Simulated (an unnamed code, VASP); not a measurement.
**Ca3Si in VASP and in the unnamed code**

The input INCAR:

```
  PREC = Accurate
  ENCUT = 600
  EDIFF = 1E-6
  ISMEAR = 0
  SIGMA = 0.1
  LREAL = False
  LASPH = True
  NELM = 60
  ALGO = Normal
  ISIF = 3
  LWAVE = False
  LCHARG = False
  GGA = PE
  IBRION = 2
  NSW = 90
  EDIFFG = -0.04
```

The input KPOINTS:

```
Automatic mesh
0
Gamma
  4 4 4
```

POSCAR

```
Ca3Si
1.0
    4.5990981845      0.0000000000      0.0000000000
    0.0000000000      4.5990981845      0.0000000000
    0.0000000000      0.0000000000      4.5990981845
Ca Si
3 1
Direct
    0.0000000000      0.5000000000      0.5000000000
    0.5000000000      0.0000000000      0.5000000000
    0.5000000000      0.5000000000      0.0000000000
    0.0000000000      0.0000000000      0.0000000000
```

Input for the unnamed code:

```yaml
crystal:
  lattice:
    - [4.5990981845, 0.0, 0.0]
    - [0.0, 4.5990981845, 0.0]
    - [0.0, 0.0, 4.5990981845]
  atoms:
    - { symbol: Ca, position: [0.0, 0.5, 0.5] }
    - { symbol: Ca, position: [0.5, 0.0, 0.5] }
    - { symbol: Ca, position: [0.5, 0.5, 0.0] }
    - { symbol: Si, position: [0.0, 0.0, 0.0] }
basis:
  ecutwfc: 420
kpoints:
  mp_grid: { grid: [4, 4, 4] }
hamiltonian:
  xc: pbe
scf:
  occupations: { method: gaussian, width: 0.1 }
  lower_state_search: "off"
output:
  forces: true
  stress: true
  eigenvalues: true
relax:
  adjacent_minimum: "off"
  f_tol: 0.04
  max_steps: 70
  cell: { stress_tol: 0.4 }
```

Alike in both runs: task relaxation of cell and atoms; functional PBE; k mesh 4 × 4 × 4; occupations gaussian, width 0.1 eV; no spin polarisation.

|  | VASP | unnamed code |
| --- | --- | --- |
| version | VASP 6.6.1 | unnamed code |
| potentials or method | VASP PAW PBE potentials, release 64 (Ca_sv, Si) | scalar-relativistic, plane waves, PAW |
| plane-wave cutoff (eV) | 600 | 420 |
| valence electrons in the cell | 34 | 34 |

```csv
,VASP,unnamed code,unnamed code less VASP
"gap on the k mesh at the Fermi level, each at its own relaxed structure (eV)",none,none,-
relaxed volume (Å³/atom),28.28,28.05,-0.226
relaxed length of the cell vector where the two differ most in proportion (Å),4.836,4.823,-0.0129
```

A gap of «none» marks a metal or a gap that the smearing closes.

Noted on VASP's run: the volume moved by over 15 %.

Run times:

|  | VASP | unnamed code |
| --- | --- | --- |
| wall time | not given | 3.9 s |
| run on | 1 core | 1 thread |
| processor | Intel Xeon 6975P-C (Granite Rapids) | Intel Xeon 6975P-C (Granite Rapids) |
| launch command | `mpirun -np 1 vasp_std > vasp.out` | `dft run input.yaml --threads 1 --pin off --max-ram 2560MiB --backend cpu --events-out ev --progress --plain --runs-dir out` |

Each run was timed once on a shared host, so it is rough. The unnamed code's time covers its whole relaxation, of 3 steps. The unnamed code was a development build. These times show the scale of the cost.
